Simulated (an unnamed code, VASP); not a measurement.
# Ti7Si6N7: VASP beside the unnamed code

File INCAR:

```
SYSTEM = Ti7Si6N7
PREC = Accurate ; ENCUT = 520
EDIFF = 1E-6 ; ISMEAR = -1
SIGMA = 0.2482 ; LREAL = Auto
LASPH = .TRUE. ; NELM = 100
ALGO = Normal ; ISIF = 2
LWAVE = .FALSE. ; LCHARG = .FALSE.
GGA = PE ; NBANDS = 88
```

Contents of KPOINTS:

```
regular mesh
0
G
  4 4 4
  0 0 0
```

Contents of POSCAR:

```
Ti7Si6N7
1.0
    6.5042800000      0.4199040000     -0.0552040000
    0.4199040000      6.2358210000     -0.0244010000
   -0.0552040000     -0.0244010000      6.4190480000
Si Ti N
6 7 7
Direct
    0.6426984595      0.0370851718      0.9734223767
    0.8396643209      0.5317683183      0.6011752108
    0.4016406752      0.7662496041      0.1689650694
    0.9184259736      0.7076274616      0.0878223435
    0.2176214790      0.0140587172      0.9230049780
    0.8750070209      0.0320017741      0.6880192965
    0.5981332974      0.4663699617      0.8258377179
    0.7190884964      0.9535723434      0.3507550934
    0.6181382546      0.4306582052      0.3189348893
    0.1405930405      0.4513454424      0.8633581725
    0.1731478544      0.5724404043      0.4375401565
    0.3785149095      0.8955578487      0.6108794712
    0.2070862605      0.1268452314      0.2725147053
    0.3099197459      0.3681480099      0.2789534204
    0.9623737818      0.3539633095      0.4341283297
    0.9974449693      0.8803357809      0.4936193496
    0.6612959091      0.6965599985      0.4632530718
    0.6644722493      0.2683321462      0.0629472375
    0.3674093754      0.5742632190      0.7160869468
    0.5849515752      0.1420017452      0.5505560250
```

Input for the unnamed code:

```yaml
crystal:
  lattice:
    - [6.50428, 0.419904, -0.055204]
    - [0.419904, 6.235821, -0.024401]
    - [-0.055204, -0.024401, 6.419048]
  atoms:
    - { symbol: Si, position: [0.6426984595, 0.0370851718, 0.9734223767] }
    - { symbol: Si, position: [0.8396643209, 0.5317683183, 0.6011752108] }
    - { symbol: Si, position: [0.4016406752, 0.7662496041, 0.1689650694] }
    - { symbol: Si, position: [0.9184259736, 0.7076274616, 0.0878223435] }
    - { symbol: Si, position: [0.217621479, 0.0140587172, 0.923004978] }
    - { symbol: Si, position: [0.8750070209, 0.0320017741, 0.6880192965] }
    - { symbol: Ti, position: [0.5981332974, 0.4663699617, 0.8258377179] }
    - { symbol: Ti, position: [0.7190884964, 0.9535723434, 0.3507550934] }
    - { symbol: Ti, position: [0.6181382546, 0.4306582052, 0.3189348893] }
    - { symbol: Ti, position: [0.1405930405, 0.4513454424, 0.8633581725] }
    - { symbol: Ti, position: [0.1731478544, 0.5724404043, 0.4375401565] }
    - { symbol: Ti, position: [0.3785149095, 0.8955578487, 0.6108794712] }
    - { symbol: Ti, position: [0.2070862605, 0.1268452314, 0.2725147053] }
    - { symbol: "N", position: [0.3099197459, 0.3681480099, 0.2789534204] }
    - { symbol: "N", position: [0.9623737818, 0.3539633095, 0.4341283297] }
    - { symbol: "N", position: [0.9974449693, 0.8803357809, 0.4936193496] }
    - { symbol: "N", position: [0.6612959091, 0.6965599985, 0.4632530718] }
    - { symbol: "N", position: [0.6644722493, 0.2683321462, 0.0629472375] }
    - { symbol: "N", position: [0.3674093754, 0.574263219, 0.7160869468] }
    - { symbol: "N", position: [0.5849515752, 0.1420017452, 0.550556025] }
basis:
  ecutwfc: 420
kpoints:
  mp_grid: { grid: [4, 4, 4] }
hamiltonian:
  xc: pbe
scf:
  occupations: { method: fermi_dirac, width: 0.2482 }
output:
  forces: true
  stress: true
  eigenvalues: true
  populations: true
  write_density: true
  write_potential: true
  elf: true
  volumetric_format: npy
```

Alike in both runs: task single point; functional PBE; k mesh 4 × 4 × 4; occupations fermi-dirac, width 0.2482 eV; no spin polarisation.

|  | VASP | unnamed code |
| --- | --- | --- |
| version | VASP 6.6.1 | unnamed code |
| potentials or method | VASP PAW PBE potentials, release 64 (Si, Ti_sv, N) | scalar-relativistic, plane waves, PAW |
| plane-wave cutoff (eV) | 520 | 420 |
| valence electrons in the cell | 143 | 143 |

```tsv
	VASP	unnamed code	unnamed code less VASP
gap on the k mesh at the Fermi level (eV)	none	none	-
rms of the force components (eV/Å)	1.837	1.823	-0.0144
```

Atom by atom the forces differ by 0.026 eV/Å (rms over components). A gap of «none» marks a metal or a gap that the smearing closes.

Time and hardware:

|  | VASP | unnamed code |
| --- | --- | --- |
| wall time | not given | 117 s |
| run on | 1 core | 2 threads |
| processor | Intel Xeon 6975P-C (Granite Rapids) | Intel Xeon at 2.5 GHz (Skylake/Cascade Lake) |
| launch command | `mpirun -np 1 vasp_std > vasp.out` | `dft run input.yaml --threads 2 --pin off --max-ram 5120MiB --backend cpu --events-out ev --progress --plain --runs-dir out` |

Each run was timed once on a host shared with other jobs, which can slow it. A run may also have computed things that aren't shown. The unnamed code was a development build.
